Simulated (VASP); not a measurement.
# Na (Im-3m) in VASP: single point with PBE

Aim: the single point of Na with PBE.

All numbers are computed with VASP 6.6.1; they aren't measurements. Logs are shortened: lines on timing, memory, paths and dates and some standing lists are left out, and cuts for length are marked.

## Step 1: The cell of the first run

It takes space group Im-3m (No. 229, cubic). Conventional cell: a = 4.190 Å, b = 4.190 Å, c = 4.190 Å, α = 90.00°, β = 90.00°, γ = 90.00°. Within 4.8 Å of Na (site symmetry m-3m) lie 14 Na at 3.63 to 4.19 Å.

## Step 2: Single point, PBE

Contents of INCAR:

```
ALGO     = Normal         # electronic algorithm
EDIFF    = 1E-6           # SCF threshold, eV
ENCUT    = 500            # plane-wave cutoff, eV
GGA      = PE             # functional
GGA_COMPAT= False        
ISIF     = 2              # what is computed and relaxed
ISMEAR   = 0              # smearing method
LASPH    = True           # aspherical terms in the spheres
LCHARG   = True           # write CHGCAR
LELF     = True           # ELF
LREAL    = False          # projectors in reciprocal space
LVHAR    = True         
LWAVE    = False          # write WAVECAR
NBANDS   = 14             # bands
NELM     = 120            # most SCF steps
PREC     = Accurate       # precision mode
SIGMA    = 0.1            # smearing width, eV
```

Contents of KPOINTS:

```
k-points
0
Gamma
  8 8 8
```

Contents of POSCAR:

```
Na
1.0
    4.1898250060      0.0000000000      0.0000000000
    0.0000000000      4.1898250060      0.0000000000
    0.0000000000      0.0000000000      4.1898250060
Na
2
Direct
    0.0000000000      0.0000000000      0.0000000000
    0.5000000000      0.5000000000      0.5000000000
```

Potentials or basis: VASP PAW PBE potentials, release 64 (Na_pv).

Started as:

```
> cat potpaw_PBE.64/Na_pv/POTCAR > POTCAR
> mpirun -np 1 vasp_std > vasp.out
```

OUTCAR:

```text
EDIFF = 1E-6
   ENCUT = 500
   GGA = PE
   ISIF = 2
   ISMEAR = 0
   LASPH = True
   LREAL = False
   NELM = 120
   PREC = Accurate

 ion  position               nearest neighbor table
   1  0.000  0.000  0.000-
   2  0.500  0.500  0.500-

  LATTYP: Found a simple cubic cell.
 ALAT       =     4.1898250060

  Lattice vectors:

 A1 = (   4.1898250060,   0.0000000000,   0.0000000000)
 A2 = (   0.0000000000,   4.1898250060,   0.0000000000)
 A3 = (   0.0000000000,   0.0000000000,   4.1898250060)

Analysis of symmetry for initial positions (statically):
=====================================================================
 Subroutine PRICEL returns following result:

  LATTYP: Found a body centered cubic cell.
 ALAT       =     4.1898250060

  Lattice vectors:

 A1 = (   2.0949125030,   2.0949125030,  -2.0949125030)
 A2 = (  -2.0949125030,   2.0949125030,   2.0949125030)
 A3 = (   2.0949125030,  -2.0949125030,   2.0949125030)

   2 primitive cells build up your supercell.

 Routine SETGRP: Setting up the symmetry group for a
 simple cubic supercell.

 Subroutine GETGRP returns: Found 48 space group operations
 (whereof 48 operations were pure point group operations)
 out of a pool of 48 trial point group operations.

The static configuration has the point symmetry O_h .

Analysis of symmetry for dynamics (positions and initial velocities):
=====================================================================
 Subroutine PRICEL returns following result:

  LATTYP: Found a body centered cubic cell.
 ALAT       =     4.1898250060

  Lattice vectors:

 A1 = (   2.0949125030,   2.0949125030,  -2.0949125030)
 A2 = (  -2.0949125030,   2.0949125030,   2.0949125030)
 A3 = (   2.0949125030,  -2.0949125030,   2.0949125030)

   2 primitive cells build up your supercell.

 Routine SETGRP: Setting up the symmetry group for a
 simple cubic supercell.

 Subroutine GETGRP returns: Found 48 space group operations
 (whereof 48 operations were pure point group operations)
 out of a pool of 48 trial point group operations.

The dynamic configuration has the point symmetry O_h .

 Subroutine INISYM returns: Found 48 space group operations
 (whereof 48 operations are pure point group operations),
 and found     2 'primitive' translations

----------------------------------------------------------------------------------------

                                     Primitive cell

  volume of cell :      36.7754

  direct lattice vectors                    reciprocal lattice vectors
     2.094912503  2.094912503 -2.094912503     0.238673453  0.238673453  0.000000000
    -2.094912503  2.094912503  2.094912503    -0.000000000  0.238673453  0.238673453
     2.094912503 -2.094912503  2.094912503     0.238673453  0.000000000  0.238673453

  length of vectors
     3.628494893  3.628494893  3.628494893     0.337535234  0.337535234  0.337535234

  position of ions in fractional coordinates (direct lattice)
     0.000000000  0.000000000  0.000000000

  ion indices of the primitive-cell ions
   primitive index   ion index
                 1           1

----------------------------------------------------------------------------------------

 KPOINTS: k-points

Automatic generation of k-mesh.
 Grid dimensions read from file:
 generate k-points for:    8    8    8

 Generating k-lattice:

  Cartesian coordinates                     Fractional coordinates (reciprocal lattice)
     0.029834182  0.000000000  0.000000000     0.125000000  0.000000000  0.000000000
     0.000000000  0.029834182  0.000000000     0.000000000  0.125000000  0.000000000
     0.000000000  0.000000000  0.029834182     0.000000000  0.000000000  0.125000000

  Length of vectors
     0.029834182  0.029834182  0.029834182

  Shift w.r.t. Gamma in fractional coordinates (k-lattice)
     0.000000000  0.000000000  0.000000000

 Subroutine IBZKPT returns following result:
 ===========================================

 Found     35 irreducible k-points:

 Following reciprocal coordinates:
            Coordinates               Weight
  0.000000  0.000000  0.000000      1.000000
  0.125000  0.000000  0.000000      6.000000
  0.250000  0.000000  0.000000      6.000000
  0.375000  0.000000  0.000000      6.000000
  0.500000  0.000000  0.000000      3.000000
  0.125000  0.125000  0.000000     12.000000
[... 16 lines left out ...]
  0.375000  0.375000  0.125000     24.000000
  0.500000  0.375000  0.125000     24.000000
 [... further k-points ...]
   k-points           NKPTS =     35   k-points in BZ     NKDIM =     35   number of bands    NBANDS=     14
   number of dos      NEDOS =    301   number of ions     NIONS =      2
   total plane-waves  NPLWV =  32768
   dimension x,y,z NGX =    32 NGY =   32 NGZ =   32
   dimension x,y,z NGXF=    64 NGYF=   64 NGZF=   64
   ions per type =               2
   NGX,Y,Z   is equivalent  to a cutoff of  12.70, 12.70, 12.70 a.u.
   NGXF,Y,Z  is equivalent  to a cutoff of  25.39, 25.39, 25.39 a.u.
 SYSTEM =  unknown system
   PREC   = accura    normal or accurate (medium, high low for compatibility)
   ISTART =      0    job   : 0-new  1-cont  2-samecut
   ICHARG =      2    charge: 1-file 2-atom 10-const
   ISPIN  =      1    spin polarized calculation?
   LNONCOLLINEAR =      F non collinear calculations
   LSORBIT =      F    spin-orbit coupling
   LASPH  =      T    aspherical Exc in radial PAW
   ENCUT  =  500.0 eV  36.75 Ry    6.06 a.u.   7.64  7.64  7.64*2*pi/ulx,y,z
   NELM   =    120;   NELMIN=  2; NELMDL= -5     # of ELM steps
   EDIFF  = 0.1E-05   stopping-criterion for ELM
   LREAL  =      F    real-space projection
   EDIFFG = 0.1E-04   stopping-criterion for IOM
   NSW    =      0    number of steps for IOM
   IBRION =     -1    ionic relax: 0-MD 1-quasi-New 2-CG
   NFREE  =      0    steps in history (QN), initial steepest desc. (CG)
   ISIF   =      2    stress and relaxation
   ISYM   =      2    0-nonsym 1-usesym 2-fastsym
   POTIM  = 0.5000    time-step for ionic-motion
   TEBEG  =    0.0;   TEEND  =   0.0 temperature during run
   PSTRESS=    0.0 pullay stress
   NELECT =      14.0000    total number of electrons
   NUPDOWN=      -1.0000    fix difference up-down
   EMIN   =  10.00;   EMAX   =-10.00  energy-range for DOS
   EFERMI =   0.00;   METHOD = LEGACY
   ISMEAR =     0;   SIGMA  =   0.10  broadening in eV -4-tet -1-fermi 0-gaus
   EFERMI_NEDOS =   21; number of points for ismear=-14 and -15
   IALGO  =     38    algorithm
   IMIX   =      4    mixing-type and parameters
     AMIX     =   0.40;   BMIX     =  1.00
     AMIX_MAG =   1.60;   BMIX_MAG =  1.00
  volume/ion in A,a.u.               =      36.78       248.17
  Fermi-wavevector in a.u.,A,eV,Ry     =   0.941720  1.779592 12.066135  0.886836
  Thomas-Fermi vector in A             =   2.069258
   LORBIT       =      0    0 simple, 1 ext, 2 COOP (PROOUT), +10 PAW based schemes
   GGA     = PE    functional components
   LHFCALC =     F    Hartree Fock is set to
   AEXX    =    0.0000 exact exchange contribution
   IVDW    =     0    specifies the selected vdW correction
   LEPSILON=     F    determine dielectric tensor
   LRPA    =     F    only Hartree local field effects (RPA)
 non-spin polarized calculation
 Gauss-broadening in eV      SIGMA  =   0.10
  energy-cutoff  :      500.00
  volume of cell :       73.55
 maximum number of plane-waves:      1888
 NGX is ok and might be reduce to    32

 number of electron      14.0000026 magnetization

 Free energy of the ion-electron system (eV)
  ---------------------------------------------------
  ext. energy  EPLUGINS =         0.00000000
  ---------------------------------------------------
  free energy    TOTEN  =        -2.62070720 eV

  energy without entropy =       -2.61432885  energy(sigma->0) =       -2.61751802

 E-fermi :   0.4411     XC(G=0):  -6.5234

 val. band max:        0.4113057646   @ k =   0.3750   0.0000   0.0000
 cond. band min:       0.5333778519   @ k =   0.5000   0.3750   0.1250
 fundamental gap:      0.1220720874
 Fermi energy:         0.4410731644

 k-point     1 :       0.0000    0.0000    0.0000
  band No.  band energies     occupation
      1     -24.5704      2.00000
      2     -24.5704      2.00000
      3     -24.5704      2.00000
      4     -24.5439      2.00000
      5     -24.5439      2.00000
      6     -24.5439      2.00000
      7      -2.9432      2.00000
      8       4.8843      0.00000
      9       4.8843      0.00000
     10       5.2764      0.00000
     11       5.2764      0.00000
     12       5.2764      0.00000
     13       8.1027      0.00000
     14      12.1361      0.00000

 k-point     2 :       0.1250    0.0000    0.0000
  band No.  band energies     occupation
      1     -24.5702      2.00000
      2     -24.5693      2.00000
      3     -24.5693      2.00000
      4     -24.5457      2.00000
      5     -24.5448      2.00000
      6     -24.5448      2.00000
      7      -2.8047      2.00000
      8       3.4052      0.00000
      9       5.0178      0.00000
     10       5.3918      0.00000
     11       5.3918      0.00000
     12       6.4418      0.00000
     13       8.7795      0.00000
     14      10.9782      0.00000

 k-point     3 :       0.2500    0.0000    0.0000
  band No.  band energies     occupation
      1     -24.5693      2.00000
      2     -24.5663      2.00000
      3     -24.5663      2.00000
      4     -24.5506      2.00000
      5     -24.5475      2.00000
      6     -24.5475      2.00000
      7      -2.3916      2.00000
      8       1.8174      0.00000
      9       5.4180      0.00000
     10       5.7389      0.00000
     11       5.7389      0.00000
     12       7.2817      0.00000
     13       9.4874      0.00000
     14       9.4874      0.00000
[... 324 lines left out ...]
 k-point    23 :       0.3750    0.3750    0.1250
  band No.  band energies     occupation
      1     -24.5775      2.00000
      2     -24.5747      2.00000
      3     -24.5600      2.00000
      4     -24.5547      2.00000
      5     -24.5476      2.00000
      6     -24.5451      2.00000
      7      -0.3751      2.00000
      8       1.4787      0.00000
      9       1.9739      0.00000
     10       3.7777      0.00000
     11       5.8864      0.00000
     12       7.4106      0.00000
     13       8.4970      0.00000
     14       9.9299      0.00000

 k-point    24 :       0.5000    0.3750    0.1250
  band No.  band energies     occupation
      1     -24.5775      2.00000
      2     -24.5775      2.00000
      3     -24.5572      2.00000
      4     -24.5572      2.00000
      5     -24.5457      2.00000
      6     -24.5457      2.00000
      7       0.5334      0.19176
      8       0.5334      0.19176
      9       2.6525      0.00000
     10       2.6525      0.00000
     11       6.6946      0.00000
     12       6.6946      0.00000
     13       8.9619      0.00000
     14       8.9619      0.00000

 [... further k-points ...]
[... 5 lines left out ...]
  --------------------------------------------------------------------------------------
  -------------------------------------------------------------------------------------
  Total        0.0102893      0.0102893      0.0102893     -0.0000000     -0.0000000      0.0000000
  in kB        0.2241350      0.2241350      0.2241350     -0.0000000     -0.0000000      0.0000000
  external PRESSURE =       0.2241350 kB  Pullay stress =       0.0000000 kB

 VOLUME and BASIS-vectors are now :
 -----------------------------------------------------------------------------
  energy-cutoff  :      500.00
  volume of cell :       73.55
      direct lattice vectors                 reciprocal lattice vectors
     4.189825006  0.000000000  0.000000000     0.238673453  0.000000000  0.000000000
     0.000000000  4.189825006  0.000000000     0.000000000  0.238673453  0.000000000
     0.000000000  0.000000000  4.189825006     0.000000000  0.000000000  0.238673453

 POSITION                                       TOTAL-FORCE (eV/Angst)
 -----------------------------------------------------------------------------------
      0.00000      0.00000      0.00000         0.000000      0.000000      0.000000
      2.09491      2.09491      2.09491        -0.000000     -0.000000     -0.000000
 -----------------------------------------------------------------------------------
    total drift:                                0.000000      0.000000     -0.000000

  FREE ENERGIE OF THE ION-ELECTRON SYSTEM (eV)
  ---------------------------------------------------
  free  energy   TOTEN  =        -2.6207071975 eV

  energy  without entropy=       -2.6143288499  energy(sigma->0) =       -2.61751802
```

Run time: 15 s. Hardware: 1 thread of Intel Xeon (Emerald Rapids), shared host; peak memory 0.17 GiB.

Results:

| Property | Result |
| --- | --- |
| Free energy | -2.6207 eV |
| Pressure | 0.0 GPa |
| Band gap on the k mesh | zero (bands 7 and 8 overlap by 3.85 eV) |

Levels at points of the mesh, in eV from the Fermi level:
| k point | band 5 | band 6 | band 7 | band 8 | band 9 | band 10 |
| --- | --- | --- | --- | --- | --- | --- |
| (0.00, 0.00, 0.00) | -24.98 | -24.98 | -3.38 | 4.44 | 4.44 | 4.84 |
| (0.50, 0.00, 0.00) | -25.00 | -25.00 | -1.21 | -1.21 | 6.58 | 6.58 |
| (0.50, 0.50, 0.00) | -24.98 | -24.98 | 0.67 | 0.67 | 1.14 | 1.14 |
| (0.50, 0.50, 0.50) | -25.00 | -25.00 | 2.64 | 2.64 | 2.64 | 2.64 |

The gap in the log of VASP goes by the Fermi energy; the results here count the filled bands.